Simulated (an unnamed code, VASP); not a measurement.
**One calculation of MgCd2S3, two programs**

```
Mg Cd S
1.0
     3.82655    0.00000    0.00000
    -1.91328    3.31389    0.00000
     0.00000    0.00000    9.38070
Mg Cd S
1 2 3
Direct
  0.00000 0.00000 0.50000
  0.66667 0.33333 0.82883
  0.33333 0.66667 0.17117
  0.33333 0.66667 0.65588
  0.66667 0.33333 0.34412
  0.00000 0.00000 0.00000
```

Alike in both runs: functional PBE; k mesh 12 × 12 × 4; no spin polarisation.

The unnamed code relaxed the structure, and its values are those at the end. VASP's run is a single point on that final structure, the one shown.

|  | VASP | unnamed code |
| --- | --- | --- |
| version | VASP 6.6.1 | unnamed code |
| potentials or method | VASP PAW PBE potentials, release 64 (Mg, Cd, S) | scalar-relativistic, plane waves, PAW |
| plane-wave cutoff (eV) | 600 | 420 |
| occupations | gaussian, width 0.01 eV | fixed |
| valence electrons in the cell | 44 | 68 |

|  | VASP | unnamed code | unnamed code less VASP |
| --- | --- | --- | --- |
| gap on the k mesh at the Fermi level (eV) | 0.91 | 0.92 | +0.010 |
| least direct gap on the mesh (eV) | 1.45 | 1.46 | +0.009 |
| pressure (GPa) | 0.2 | 0.0 | -0.18 |
| rms of the force components (eV/Å) | 0.016 | 0.000 | -0.0158 |

VASP's potentials hold 44 valence electrons a cell and the unnamed code's 68, so a difference there can come from the potentials and not from the codes.

Run times:

|  | unnamed code | VASP |
| --- | --- | --- |
| wall time | 71 s | not given |
| run on | 1 thread | 1 core |
| processor | Arm Neoverse V2 | virtual AMD Turin |
| launch command | `dft run input.yaml --threads 1 --pin off --max-ram 2560MiB --backend cpu --events-out ev --progress --plain --runs-dir out` | `mpirun -np 1 vasp_std > vasp.out` |

Each run was timed once on a host shared with other jobs, which can slow it. The unnamed code's time covers its whole relaxation, of 4 steps. The unnamed code was a development build. These times show the scale of the cost.
